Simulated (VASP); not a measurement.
# Si8CO16 (a cell with a defect) in VASP: a series of runs, part 2 of 2

VASP 6.6.1. Earlier steps stand in the parts before.

## (4) Single point, PBE

Contents of INCAR:

```
SYSTEM = Si8CO16
PREC     = Accurate       ! precision mode
ENCUT    = 520            ! plane-wave cutoff, eV
EDIFF    = 1E-6           ! SCF threshold, eV
ISMEAR   = -1             ! smearing method
SIGMA    = 0.01           ! smearing width, eV
LREAL    = .FALSE.        ! projectors in reciprocal space
LASPH    = .TRUE.         ! aspherical terms in the spheres
NELM     = 120            ! most SCF steps
ALGO     = Normal         ! electronic algorithm
ISIF     = 2              ! what is computed and relaxed
LWAVE    = .FALSE.        ! write WAVECAR
LCHARG   = .FALSE.        ! write CHGCAR
GGA      = PE             ! functional
NBANDS   = 84             ! bands
GGA_COMPAT= .FALSE.
```

Contents of KPOINTS:

```
Automatic mesh
0
G
  1 1 1
  0 0 0
```

Contents of POSCAR:

```
Si8CO16
1.0
    0.0000000000      5.0813926900      7.0944098900
    5.0813926900      0.0000000000      7.0944098900
    5.0813926900      5.0813926900      0.0000000000
Si O C
8 16 1
Direct
    0.3005045055      0.2266182655      0.4031451075
    0.7377222160      0.7374750396      0.9578365660
    0.0779269061      0.6632339630      0.1059901924
    0.5882542924      0.1507254228      0.6236914035
    0.4280660798      0.8090541510      0.3719685265
    0.8556237810      0.3363179212      0.9110033127
    0.0074906632     -0.0228437372      0.2974349930
    0.4826783293      0.4973573759      0.7925234500
    0.1362248315      0.2290598137      0.6293688231
    0.5641166725      0.7278843737      0.1559418279
    0.5025903117      0.3080627362      0.7649926903
    1.0209337107      0.7962458997      0.2588910139
    0.4271317573      0.2592968640      0.4755182207
    0.8719669944      0.7639487731      1.0296014514
    0.1998024447      0.8732294378      0.3994911320
    0.6144917367      0.4141787395      0.9642236843
    0.0004065423      0.1416436093      0.0789278105
    0.5351885182      0.6263678519      0.5670732714
    0.4281754684      0.0035235803      0.3488959451
    0.8749290430      0.5217902266      0.8786522178
    0.2443736691      0.6680277992      0.8960735181
    0.8009379665      0.1041404120      0.4629511662
    0.1737744477      0.4211517076      0.2287301656
    0.6237085862      0.9346688084      0.7735607125
   -0.0416090184      0.2651041398      0.6473581088
```

On the command line:

```bash
$ cat potpaw_PBE.64/Si/POTCAR potpaw_PBE.64/O/POTCAR potpaw_PBE.64/C/POTCAR > POTCAR
$ mpirun -np 1 vasp_gam > vasp.out
```

It took 65 s on 1 thread of Intel Xeon (Emerald Rapids), shared host; peak memory 0.56 GiB.

Results (log left out):

| Property | Result |
| --- | --- |
| Free energy | -192.4338 eV |
| Pressure | 2.6 GPa |
| Largest force | 0.557 eV/Å |

Forces on the atoms (eV/Å):
```
Si  -0.096  0.124  0.258
Si  -0.042 -0.061 -0.083
Si   0.053 -0.055 -0.066
Si   0.015  0.042  0.068
Si  -0.030  0.028 -0.004
Si  -0.038 -0.087 -0.084
Si  -0.027  0.043 -0.009
Si   0.089 -0.063 -0.017
O   -0.302  0.197  0.425
O   -0.092  0.025 -0.069
O    0.024 -0.029  0.067
O   -0.032  0.023 -0.062
O   -0.150 -0.013  0.198
O    0.016 -0.001 -0.124
O   -0.055 -0.030  0.031
O    0.238 -0.053 -0.139
O   -0.007 -0.113 -0.104
O    0.090  0.037  0.026
O   -0.077 -0.081  0.080
O   -0.031 -0.104 -0.083
O    0.049 -0.177 -0.048
O   -0.003  0.160  0.024
O   -0.088 -0.005 -0.010
O    0.083  0.009 -0.041
C    0.414  0.185 -0.232
```

Stress tensor (GPa, compression positive):
```
 3.98 -1.45 -4.03
-1.45  0.14  0.90
-4.03  0.90  3.59
```

Levels at points of the mesh, in eV from the Fermi level:
```csv
k point,band 64,band 65,band 66,band 67,band 68,band 69
"(0.00, 0.00, 0.00)",-3.55,-3.46,-0.27,0.73,2.38,4.78
```

Caveat: the k points lie up to 0.98 Å⁻¹ apart, too coarse for converged energies, forces and pressures.

## (5) Single point, PBE0

Contents of POSCAR:

```
Si8CO16
1.0
    0.0000000000      5.0813926900      7.0944098900
    5.0813926900      0.0000000000      7.0944098900
    5.0813926900      5.0813926900      0.0000000000
Si O C
8 16 1
Direct
    0.2425878000      0.2429056300      0.4402746200
    0.7563637400      0.7362324300      0.9407785700
    0.1006299800      0.6517078700      0.0889866600
    0.5733597600      0.1442297200      0.6219743700
    0.4125917400      0.8235309600      0.3540236900
    0.9173110600      0.3209291300      0.8687553700
    0.0016972100     -0.0115817500      0.2760639200
    0.5403300500      0.4381894500      0.7595549900
    0.0690778700      0.2477620800      0.6493307600
    0.5595701300      0.7643179600      0.1296335800
    0.4798245400      0.2814715200      0.7885308500
    1.0083777600      0.8156391300      0.2332750400
    0.4027170500      0.2519739500      0.4896566100
    0.8998381400      0.7659773800      0.9899793800
    0.1885378000      0.8719629400      0.3911217300
    0.6922888600      0.3747103000      0.9007904500
    0.0292114200      0.1340804700      0.0588317000
    0.5276110900      0.6159791600      0.5333505900
    0.3818227600      0.0203709100      0.3742770900
    0.9009375600      0.5127527000      0.8788413100
    0.3061718900      0.6070247500      0.9091469000
    0.7772300400      0.1441288900      0.4441516900
    0.1395245800      0.4371822500      0.2524277000
    0.6612357800      0.9054750900      0.7333475800
   -0.2147424400      0.3193920500      0.5089821000
```

Contents of INCAR.step1:

```
PREC = Accurate
ENCUT = 520
EDIFF = 1E-5
ISMEAR = -1
SIGMA = 0.01
LREAL = F
LASPH = T
NELM = 120
ALGO = Normal
ISIF = 2
LWAVE = T
NBANDS = 84
GGA = PE
GGA_COMPAT = F
```

Contents of INCAR.step2:

```
PREC = Accurate
ENCUT = 520
EDIFF = 1E-6
ISMEAR = -1
SIGMA = 0.01
LREAL = F
LASPH = T
NELM = 120
ALGO = Normal
ISIF = 2
LWAVE = F
LCHARG = T
GGA = PE
LHFCALC = T
AEXX = 0.25
PRECFOCK = Fast
LELF = T
LVHAR = T
NBANDS = 84
ISTART = 1
GGA_COMPAT = F
```

Contents of KPOINTS:

```
regular mesh
0
Gamma
  1 1 1
```

Potentials or basis: VASP PAW PBE potentials, release 64 (Si, O, C).

On the command line:

```bash
$ cat potpaw_PBE.64/Si/POTCAR potpaw_PBE.64/O/POTCAR potpaw_PBE.64/C/POTCAR > POTCAR
$ cp INCAR.step1 INCAR
$ mpirun -np 1 vasp_gam > vasp.out
$ cp INCAR.step2 INCAR
$ mpirun -np 1 vasp_gam > vasp.out
```

OUTCAR:

```text
PREC = Accurate
   ENCUT = 520
   EDIFF = 1E-6
   ISMEAR = -1
   LREAL = F
   LASPH = T
   NELM = 120
   ISIF = 2
   GGA = PE
   LHFCALC = T
   AEXX = 0.25
   PRECFOCK = Fast
   ISTART = 1

 ion  position               nearest neighbor table
   1  0.243  0.243  0.440-  23 1.61  19 1.62   9 1.63  13 1.63   4 3.11   5 3.15
   2  0.756  0.736  0.941-  20 1.61  14 1.62  10 1.63  24 1.64   4 3.04   6 3.10   3 3.12   5 3.15
[... 333 lines left out ...]
  -------------------------------------------------------------------------------------
  Total      -20.7024829     -7.2560104    -10.1397860      0.6817643     -0.6183525      3.5802673
  in kB      -90.5359844    -31.7319446    -44.3432565      2.9814881     -2.7041756     15.6572051
  external PRESSURE =     -55.5370618 kB  Pullay stress =       0.0000000 kB

 VOLUME and BASIS-vectors are now :
 -----------------------------------------------------------------------------
  energy-cutoff  :      520.00
  volume of cell :      366.36
      direct lattice vectors                 reciprocal lattice vectors
     0.000000000  5.081392690  7.094409890    -0.098398221  0.098398221  0.070478025
     5.081392690  0.000000000  7.094409890     0.098398221 -0.098398221  0.070478025
     5.081392690  5.081392690  0.000000000     0.098398221  0.098398221 -0.070478025

 POSITION                                       TOTAL-FORCE (eV/Angst)
 -----------------------------------------------------------------------------------
      3.47151      3.46989      3.44429        -0.059856      0.033204      0.035976
      8.52155      8.62385     10.58909        -0.071437     -0.057195     -0.023083
      3.76376      0.96352      5.33739         0.049181     -0.032423     -0.051937
      3.89338      6.07396      5.09087        -0.134478     -0.075923     -0.025504
      5.98362      3.89547      8.76956         0.027339      0.186065     -0.087903
      6.04525      9.07570      8.78458         0.002252      0.121489      0.080269
[... 17 lines left out ...]
      8.32750      7.08643     11.11489         0.325901      0.155369      0.236822
      4.20929      6.57654      7.83684        -0.029163      0.017579     -0.135076
 -----------------------------------------------------------------------------------
    total drift:                                0.001153      0.000403     -0.000851

  FREE ENERGIE OF THE ION-ELECTRON SYSTEM (eV)
  ---------------------------------------------------
  free  energy   TOTEN  =      -249.6500773114 eV

  energy  without entropy=     -249.6500773114  energy(sigma->0) =     -249.65007731
```

Run time: 4.7 min. Hardware: 1 thread of Intel Xeon 8481C, shared host; peak memory 0.63 GiB.

Results:

- Free energy: -249.6501 eV
- Pressure: -5.6 GPa
- Largest force: 0.614 eV/Å

Forces in eV/Å, atoms in the order of the input:
```
Si  -0.060  0.033  0.036
Si  -0.071 -0.057 -0.023
Si   0.049 -0.032 -0.052
Si  -0.134 -0.076 -0.026
Si   0.027  0.186 -0.088
Si   0.002  0.121  0.080
Si  -0.004  0.067 -0.023
Si   0.369 -0.157  0.036
O    0.165  0.031  0.188
O    0.098  0.147  0.216
O   -0.347 -0.043  0.505
O   -0.141 -0.025  0.254
O   -0.042  0.186 -0.269
O   -0.168  0.142 -0.241
O   -0.125 -0.242  0.273
O   -0.357 -0.150  0.222
O    0.141 -0.206 -0.269
O    0.070 -0.131 -0.168
O    0.132 -0.140 -0.208
O    0.138 -0.142 -0.264
O   -0.028  0.078 -0.295
O   -0.095  0.074 -0.191
O    0.083  0.164  0.204
O    0.326  0.155  0.237
C   -0.029  0.018 -0.135
```

Levels at points of the mesh, in eV from the Fermi level:
```tsv
k point	band 62	band 63	band 64	band 65	band 66	band 67	band 68	band 69	band 70	band 71
(0.00, 0.00, 0.00)	-3.25	-3.13	-2.84	-2.76	-0.26	3.86	5.28	5.68	8.41	8.52
```

Caveat: the k points lie up to 0.98 Å⁻¹ apart, too coarse for converged energies, forces and pressures; the PAW data sets were made with another functional, which shifts forces and pressure a little.

## (6) Single point, PBE

Contents of INCAR:

```
SYSTEM = Si8CO16
ALGO = Normal
EDIFF = 1E-6
ENCUT = 520
GGA = PE
GGA_COMPAT = .False.
ISIF = 2
ISMEAR = -1
LASPH = .True.
LCHARG = .False.
LREAL = .False.
LWAVE = .False.
NBANDS = 84
NELM = 120
PREC = Accurate
SIGMA = 0.01
```

Contents of KPOINTS:

```
k-points
0
Gamma
  1 1 1
  0 0 0
```

Contents of POSCAR:

```
Si8CO16
1.0
    0.0000000000      5.0813926900      7.0944098900
    5.0813926900      0.0000000000      7.0944098900
    5.0813926900      5.0813926900      0.0000000000
Si O C
8 16 1
Direct
    0.3167295694      0.2312008519      0.3886095411
    0.7274418619      0.7407519924      0.9675515239
    0.0745161892      0.6777431365      0.0999247670
    0.5881286802      0.1441161549      0.6419372449
    0.4292780331      0.8104190152      0.3764329697
    0.8586603335      0.3326346623      0.9319277110
   -0.0036412248     -0.0238195511      0.3276364561
    0.4753294806      0.5110582682      0.7878027730
    0.1314530179      0.2796617957      0.6054268550
    0.5866265224      0.6966479347      0.1808239066
    0.4776179435      0.3427820743      0.7379869855
    0.9966911247      0.8235039585      0.2510238989
    0.4826810538      0.2205444544      0.4493341021
    0.8776290841      0.7575417306      1.0238783548
    0.2155755300      0.8542256399      0.3880672481
    0.6333194004      0.3920095716      0.9437742211
   -0.0642078615      0.1900427109      0.1529904114
    0.5378631622      0.6427601919      0.5755213654
    0.4121431603      0.0203814679      0.3297796215
    0.8522529543      0.5415434507      0.8652736241
    0.2436905001      0.6849720811      0.8957093364
    0.8326193203      0.0394658984      0.5449372724
    0.1943427219      0.4317063884      0.2162640010
    0.5729128805      0.9622813314      0.8229912412
    0.0564086352      0.1720470115      0.7221190719
```

Potentials or basis: VASP PAW PBE potentials, release 64 (Si, O, C).

On the command line:

```bash
$ cat potpaw_PBE.64/Si/POTCAR potpaw_PBE.64/O/POTCAR potpaw_PBE.64/C/POTCAR > POTCAR
$ mpirun -np 1 vasp_gam > vasp.out
```

Run time: 79 s. Hardware: 1 thread of Intel Xeon 8481C, shared host; peak memory 0.56 GiB.

Results (log left out):

```yaml
Free_energy: -192.8010 eV
Pressure: 2.3 GPa
Largest_force: 0.237 eV/Å
```

Forces in eV/Å, atoms in the order of the input:
```
Si  -0.003 -0.026  0.033
Si  -0.007 -0.007  0.018
Si   0.025 -0.020 -0.023
Si   0.027 -0.019 -0.001
Si  -0.006 -0.001 -0.001
Si  -0.029  0.014  0.020
Si   0.003  0.034 -0.006
Si  -0.002 -0.001 -0.013
O   -0.030 -0.029  0.191
O    0.000  0.002  0.000
O   -0.002  0.006  0.015
O   -0.003  0.000  0.014
O    0.005  0.014 -0.005
O   -0.006 -0.001 -0.012
O    0.000 -0.003  0.016
O   -0.004  0.005  0.005
O   -0.010 -0.009 -0.005
O    0.002  0.001  0.001
O    0.002  0.006 -0.021
O   -0.003  0.000 -0.007
O   -0.003  0.004  0.002
O   -0.002 -0.006 -0.004
O    0.012 -0.006  0.013
O   -0.002  0.005  0.000
C    0.037  0.036 -0.231
```

Stress tensor (GPa, compression positive):
```
 3.03 -0.14 -4.06
-0.14  0.32 -0.13
-4.06 -0.13  3.54
```

Levels at points of the mesh, in eV from the Fermi level:
| k point | band 62 | band 63 | band 64 | band 65 | band 66 | band 67 | band 68 | band 69 | band 70 | band 71 |
| --- | --- | --- | --- | --- | --- | --- | --- | --- | --- | --- |
| (0.00, 0.00, 0.00) | -3.96 | -3.77 | -3.65 | -3.53 | -0.31 | 0.80 | 2.28 | 4.81 | 4.98 | 5.23 |

Caveat: the k points lie up to 0.98 Å⁻¹ apart, too coarse for converged energies, forces and pressures.

## (7) Summary

| level | cell | grid for exact exchange (PRECFOCK) | share of exact exchange | pressure (GPa) | largest force (eV/Å) |
| --- | --- | --- | --- | --- | --- |
| PBE | as given, atomic positions A | - | - | -0.4 | 0.07 |
| PBE | as given, atomic positions B | - | - | 2.3 | 0.24 |
| PBE | as given, atomic positions C | - | - | 2.6 | 0.56 |
| PBE0 | as given, atomic positions A | Fast | 0.25 | -5.6 | 0.61 |

Alike in all rows: task single point; potentials or basis VASP PAW PBE potentials, release 64 (Si, O, C); no spin polarisation; k mesh 1 × 1 × 1; cutoff (eV) 520; smearing fermi-dirac 0.01 eV.

Caveats: all runs use coarse meshes; the PAW data sets were made with another functional, which shifts forces and pressure a little (at least some runs).

Total energies depend on the potentials used, so only differences within one code and one set of settings carry meaning.
